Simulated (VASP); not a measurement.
Set up this calculation in VASP 6.6.1, as the native input.

| Quantity | Value |
| --- | --- |
| Task | relaxation of cell and atoms |
| Functional | PBE |
| Potentials or basis | VASP PAW PBE potentials, release 64 (W_sv, C) |
| Cutoff | 600 eV |
| k mesh | 8 × 8 × 10 |
| Occupations | gaussian, width 0.1 eV |
| Spin | no spin polarisation |
| Dipole correction | no |
| Further INCAR settings | ALGO = Normal; EDIFF = 1e-07; IBRION = 2; EDIFFG = -0.01; NSW = 100; ISIF = 3 |

The structure of W2C3 lies in POSCAR:

```
W2C3
1.0
    2.8560713453     -3.1220264255      0.0000000000
    2.8560713453      3.1220264255      0.0000000000
    0.0000000000      0.0000000000      2.9916291681
W C
2 3
Direct
    0.5000000000      0.0000000000      0.5000000000
    0.0000000000      0.5000000000      0.5000000000
    0.6145799920      0.3854200080      0.0000000000
    0.3854200080      0.6145799920      0.0000000000
    0.0000000000      0.0000000000      0.5000000000
```

The cell was generated, and may not be a known phase.

One way to write it, as run:

INCAR

```
SYSTEM = W2C3
ALGO = Normal
EDIFF = 1E-7
EDIFFG = -0.01
ENCUT = 600
GGA = PE
GGA_COMPAT = .FALSE.
IBRION = 2
ISIF = 3
ISMEAR = 0
LASPH = .TRUE.
LCHARG = .FALSE.
LREAL = .FALSE.
LWAVE = .FALSE.
NELM = 120
NELMIN = 4
NSW = 100
PREC = Accurate
SIGMA = 0.1
```

KPOINTS

```
k-points
0
G
  8 8 10
  0 0 0
```

Potentials or basis: VASP PAW PBE potentials, release 64 (W_sv, C).

Run with:

```sh
$ cat potpaw_PBE.64/W_sv/POTCAR potpaw_PBE.64/C/POTCAR > POTCAR
$ mpirun -np 1 vasp_std > vasp.out
```

It gave:

```yaml
Relaxed_volume: 10.71 Å³/atom
Relaxed_cell: a = 4.237 Å, b = 4.237 Å, c = 2.996 Å, α = 90.00°, β = 90.00°, γ = 95.36°
Space_group_after_relaxing_to_0.1_Å: Cmmm (No. 65)
Energy_gained_by_relaxing: 0.2 meV/atom
Ionic_steps: 8
Pressure_after_relaxing: 0.0 GPa
Largest_force_after_relaxing: 0.008 eV/Å
Band_gap_on_the_k_mesh: zero (bands 20 and 21 overlap by 2.56 eV)
```

Caveat: spin-orbit coupling is left out, which moves the levels of the heavy elements.

Run time: 18 min on 1 thread of Oxide Virtual Turin-like Processor, on a shared host, peak memory 0.27 GiB.
